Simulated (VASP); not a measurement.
Crystal: HgTe.

```
Hg Te
1.0
     0.00000    3.23000    3.23000
     3.23000    0.00000    3.23000
     3.23000    3.23000    0.00000
Hg Te
1 1
Cartesian
  0.0000 0.0000 0.0000
  1.6150 1.6150 1.6150
```

| Quantity | Value |
| --- | --- |
| Program | VASP 6.6.1 |
| Task | relaxation of cell and atoms |
| Functional | r2SCAN |
| Potentials or basis | VASP PAW PBE potentials, release 64 (Hg, Te) |
| Cutoff | 550 eV |
| k mesh | 10 × 10 × 10 |
| Occupations | gaussian, width 0.01 eV |
| Spin | no spin polarisation |

At the start: pressure 2.5 GPa; volume 33.70 Å³/atom.

Question: How do energy, volume and symmetry change on relaxing?

Answer: Over 3 steps the energy falls by 13.4 meV/atom and the volume is 35.54 Å³/atom (+5.5 %); space group F-43m (No. 216, to 0.1 Å) before and after.

The path:
| step | energy change (eV) | largest force (eV/Å) | pressure (GPa) | volume (Å³) |
| --- | --- | --- | --- | --- |
| 1 | 0.0000 | 0.0000 | 2.46 | 67.40 |
| 2 | -0.0231 | 0.0000 | -0.78 | 72.57 |
| 3 | -0.0268 | 0.0000 | 0.01 | 71.08 |

Final structure:
```cif
data_structure
_symmetry_space_group_name_H-M 'P 1'
_symmetry_Int_Tables_number 1
_cell_length_a 4.6497
_cell_length_b 4.6497
_cell_length_c 4.6497
_cell_angle_alpha 60.000
_cell_angle_beta 60.000
_cell_angle_gamma 60.000
_cell_volume 71.08
loop_
_atom_site_label
_atom_site_type_symbol
_atom_site_fract_x
_atom_site_fract_y
_atom_site_fract_z
_atom_site_occupancy
Hg1 Hg 0.00000 0.00000 0.00000 1
Te1 Te 0.25000 0.25000 0.25000 1
```

Caveat: the PAW data sets were made with another functional, which shifts forces and pressure a little.

The r2SCAN cell relaxation behind this (2 atoms in its input) needed 9.1 min of wall time on one MPI rank of virtual AMD Turin. Command: `mpirun -np 1 vasp_std > vasp.out`. The host was shared, so the time is rough.
